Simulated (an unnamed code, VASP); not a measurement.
CaO in VASP and in the unnamed code

```
Ca O
1.0
     0.00000    2.41500    2.41500
     2.41500    0.00000    2.41500
     2.41500    2.41500    0.00000
Ca O
1 1
Direct
  0.00000 0.00000 0.00000
  0.50000 0.50000 0.50000
```

Alike in both runs: task single point; functional HSE06; k mesh 6 × 6 × 6; occupations fermi-dirac, width 0.02 eV; no spin polarisation.

|  | VASP | unnamed code |
| --- | --- | --- |
| version | VASP 6.6.1 | unnamed-code development build |
| potentials or method | VASP PAW PBE potentials, release 64 (Ca_sv, O), cutoff 520 eV | plane waves, all-electron PAW datasets generated for the crystal |

```csv
,VASP,unnamed code,unnamed code less VASP
gap on the k mesh at the Fermi level (eV),5.30,5.31,+0.016
```

The unnamed code ran all-electron here, and VASP with PAW potentials.
